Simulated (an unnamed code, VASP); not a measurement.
# Mo in VASP and in the unnamed code

```
Mo
1.0
    -1.59439    1.59130    1.58454
     1.61239   -1.54306    1.55430
     1.60659    1.55526   -1.53630
Mo
1
Cartesian
  -0.0831 -0.0073 -0.0091
```

Change from the starting cell: cell strained at random at fixed volume.

Alike in both runs: task single point; functional PBE; k mesh 12 × 12 × 12; occupations fermi-dirac, width 0.05 eV; no spin polarisation.

```csv
,VASP,unnamed code
version,VASP 6.6.1,unnamed code
potentials or method,"VASP PAW PBE potentials, release 64 (Mo_sv), cutoff 520 eV","all-electron LAPW, scalar-relativistic"
```

The unnamed code gave:

```
gap on the k mesh at the Fermi level (eV)                     : none
pressure (GPa)                                                : -1.6
traceless stress, the component that is largest in VASP (GPa) : -5.26
```

**Question.** Which values does VASP return?

**Answer.** gap on the k mesh at the Fermi level (eV): none; pressure (GPa): -1.1; traceless stress, the component that is largest in VASP (GPa): -5.25.

A gap of «none» marks a metal or a gap that the smearing closes. The unnamed code ran all-electron here, and VASP with PAW potentials.

Time and hardware:

|  | VASP | unnamed code |
| --- | --- | --- |
| wall time | not given | 38 s |
| run on | 1 core | 1 thread |
| processor | Intel Xeon Platinum 8259CL (Skylake/Cascade Lake) | Intel Xeon 6975P-C (Granite Rapids) |
| launch command | `mpirun -np 1 vasp_std > vasp.out` | `dft run input.yaml --threads 1 --pin off --max-ram 2560MiB --backend cpu --events-out ev --progress --plain --runs-dir out` |

Each run was timed once on a shared host, so it is rough. A run may also have computed things that aren't shown. The unnamed code was a development build.
